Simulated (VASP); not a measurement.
Crystal: LiMgCl2.

```
Li Mg Cl
1.0
    -0.06872   -0.00442    4.16232
     4.74737   -0.09390   -0.08129
    -0.18780    9.52672   -0.01046
Li Mg Cl
2 2 4
Direct
  0.50868 0.49077 0.24027
  0.50281 0.49483 0.75201
  0.97612 0.99086 0.00005
  0.99944 0.99415 0.50047
  0.26638 0.00573 0.24693
  0.26863 0.01404 0.74794
  0.74536 0.49847 0.00505
  0.73259 0.51115 0.50726
```

```yaml
Program: VASP 6.6.1
Task: relaxation of cell and atoms
Functional: PBE
Potentials_or_basis: VASP PAW PBE potentials, release 64 (Li_sv, Mg, Cl)
Cutoff: 600 eV
k_mesh: 6 × 4 × 2
Occupations: gaussian, width 0.2 eV
Spin: no spin polarisation
```

At the start: pressure 1.0 GPa; volume 23.52 Å³/atom.

Where does the relaxation end?

Over 11 steps the energy falls by 8.0 meV/atom and the volume is 24.17 Å³/atom (+2.8 %); space group P1 (No. 1, to 0.05 Å).

The path:
| step | energy change (eV) | largest force (eV/Å) | pressure (GPa) | volume (Å³) |
| --- | --- | --- | --- | --- |
| 1 | 0.0000 | 0.2428 | 0.96 | 188.12 |
| 2 | -0.0305 | 0.1568 | 0.32 | 191.98 |
| 3 | -0.0401 | 0.0934 | -0.28 | 196.14 |
| 4 | -0.0462 | 0.0886 | -0.21 | 195.44 |
| 5 | -0.0561 | 0.0727 | 0.06 | 193.31 |
| 6 | -0.0566 | 0.0675 | 0.14 | 192.69 |
| 7 | -0.0598 | 0.0515 | 0.03 | 193.45 |
| 8 | -0.0616 | 0.0432 | -0.14 | 194.66 |
| 9 | -0.0635 | 0.0362 | 0.00 | 193.49 |
| 10 | -0.0636 | 0.0353 | 0.06 | 193.08 |
| 11 | -0.0643 | 0.0189 | 0.00 | 193.40 |

Final structure:
```yaml
crystal:
  lattice:
    - [0.01072, -0.00629, 4.17187]
    - [4.86424, 0.01114, 0.01235]
    - [0.01313, 9.53041, -0.01698]
  atoms:
    - { symbol: Li, position: [0.50039, 0.49490, 0.24993] }
    - { symbol: Li, position: [0.50015, 0.49884, 0.74910] }
    - { symbol: Mg, position: [0.99074, 0.99721, 0.99965] }
    - { symbol: Mg, position: [0.99251, 0.00453, 0.49988] }
    - { symbol: Cl, position: [0.26440, 0.00078, 0.24865] }
    - { symbol: Cl, position: [0.26362, 0.00366, 0.75201] }
    - { symbol: Cl, position: [0.74436, 0.49650, 0.99966] }
    - { symbol: Cl, position: [0.74383, 0.50358, 0.50111] }
```

Caveat: the cutoff is under 1.25 times the usual one of these potentials, so pressure, stress and relaxed cells hold a basis-set (Pulay) error.

The PBE cell relaxation behind this (8 atoms in its input) needed 21 min of wall time on one MPI rank of Intel Xeon Platinum 8259CL (Skylake/Cascade Lake). Launch command: `mpirun -np 1 vasp_std > vasp.out`. The host was shared with other jobs.
